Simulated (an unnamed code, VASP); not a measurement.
ZnS: VASP beside the unnamed code

```
Zn S
1.0
     3.78523    0.00000    0.00000
    -1.89261    3.27810    0.00000
     0.00000    0.00000   18.57484
Zn S
6 6
Direct
  0.00000 0.00000 0.00003
  0.00000 0.00000 0.50003
  0.33333 0.66667 0.18179
  0.66667 0.33333 0.68179
  0.66667 0.33333 0.33328
  0.33333 0.66667 0.83328
  0.00000 0.00000 0.12511
  0.00000 0.00000 0.62511
  0.33333 0.66667 0.29164
  0.66667 0.33333 0.79164
  0.66667 0.33333 0.45813
  0.33333 0.66667 0.95813
```

Alike in both runs: task single point; functional PBEsol; k mesh 9 × 9 × 2; occupations gaussian, width 0.05 eV; no spin polarisation.

```csv
,VASP,unnamed code
version,VASP 6.6.1,unnamed code
potentials or method,"VASP PAW PBE potentials, release 64 (Zn, S)","scalar-relativistic, plane waves, PAW"
plane-wave cutoff (eV),520,520
valence electrons in the cell,108,108
```

```csv
,VASP,unnamed code,unnamed code less VASP
gap on the k mesh at the Fermi level (eV),1.75,1.76,+0.001
least direct gap on the mesh (eV),1.75,1.76,+0.001
pressure (GPa),1.5,1.3,-0.20
"traceless stress, the component that is largest in VASP (GPa)",4.82,4.79,-0.031
rms of the force components (eV/Å),1.165,1.156,-0.0088
```

VASP's potentials were made for PBE, not for PBEsol. Atom by atom the forces differ by 0.009 eV/Å (rms over components).

Run times:

|  | VASP | unnamed code |
| --- | --- | --- |
| wall time | not given | 15 s |
| run on | 1 core | 4 threads |
| processor | virtual AMD Turin | Arm Neoverse V1 |
| launch command | `mpirun -np 1 vasp_std > vasp.out` | `dft run input.yaml --threads 4 --pin off --max-ram 8192MiB --backend cpu --events-out ev --progress --plain --runs-dir out` |

Each time is that of a single run on a host shared with other jobs, which can slow it. A run may also have computed things that aren't shown. The unnamed code was a development build. These times show the scale of the cost.
